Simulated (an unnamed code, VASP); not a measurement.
## One calculation of PtSe2, two programs

The input INCAR:

```
  ALGO = Normal
  DIPOL = 0.5 0.5 0.299
  EDIFF = 1E-7
  ENCUT = 520
  IDIPOL = 3
  ISIF = 2
  ISMEAR = 0
  LASPH = True
  LCHARG = False
  LDIPOL = True
  LREAL = False
  LWAVE = False
  NBANDS = 18
  NELM = 100
  PREC = Accurate
  SIGMA = 0.01
```

File KPOINTS:

```
k-points
0
Gamma
  12 12 1
```

File POSCAR:

```
PtSe2
1.0
    3.7027862523      0.0000000000      0.0000000000
   -1.8513931261      3.2067069593      0.0000000000
    0.0000000000      0.0000000000     30.0620632936
Pt Se
1 2
Direct
    0.0000000000      0.0000000000      0.2993806484
    0.3333333333      0.6666666667      0.3432360092
    0.6666666667      0.3333333333      0.2555252876
```

Input for the unnamed code:

```yaml
crystal:
  lattice:
    - [3.7027862523, 0.0, 0.0]
    - [-1.8513931261, 3.2067069593, 0.0]
    - [0.0, 0.0, 30.0620632936]
  atoms:
    - { symbol: Pt, position: [0.0, 0.0, 0.2993806484] }
    - { symbol: Se, position: [0.3333333333, 0.6666666667, 0.3432360092] }
    - { symbol: Se, position: [0.6666666667, 0.3333333333, 0.2555252876] }
  periodic: [true, true, false]
kpoints:
  mp_grid: { grid: [12, 12, 1] }
hamiltonian:
  xc: lda
scf:
  occupations: { method: fixed }
output:
  optics: { e_range: [0, 13], de: 0.05, sigma: 0.1, bands: auto }
```

Alike in both runs: task single point; functional LDA; k mesh 12 × 12 × 1; no spin polarisation.

|  | VASP | unnamed code |
| --- | --- | --- |
| version | VASP 6.6.1 | unnamed code |
| potentials or method | VASP PAW LDA potentials, release 64 (Pt, Se) | plane waves, PAW |
| plane-wave cutoff (eV) | 520 | 420 |
| occupations | gaussian, width 0.01 eV | fixed |
| valence electrons in the cell | 22 | 50 |

The unnamed code gave:

| Quantity | Value |
| --- | --- |
| gap on the k mesh at the Fermi level (eV) | 1.32 |

Question: Which values does VASP return?

Answer: gap on the k mesh at the Fermi level (eV): 1.31.

LDA's correlation is that of Perdew and Zunger in VASP and of Perdew and Wang (1992) in the unnamed code. VASP's potentials hold 22 valence electrons a cell and the unnamed code's 50, so a difference there can come from the potentials and not from the codes.

Neither program's run includes spin-orbit coupling.

Run times:

|  | unnamed code | VASP |
| --- | --- | --- |
| wall time | 104 s | not given |
| run on | 4 threads | 1 core |
| processor | Arm Neoverse V1 | Intel Xeon Platinum 8175M (Skylake/Cascade Lake) |
| launch command | `dft run input.yaml --threads 4 --pin off --max-ram 5529MiB --backend cpu --events-out ev --progress --plain --runs-dir out` | `mpirun -np 1 vasp_std > vasp.out` |

Each run was timed once on a host shared with other jobs, which can slow it. A run may also have computed things that aren't shown. The unnamed code was a development build. These times show the scale of the cost.
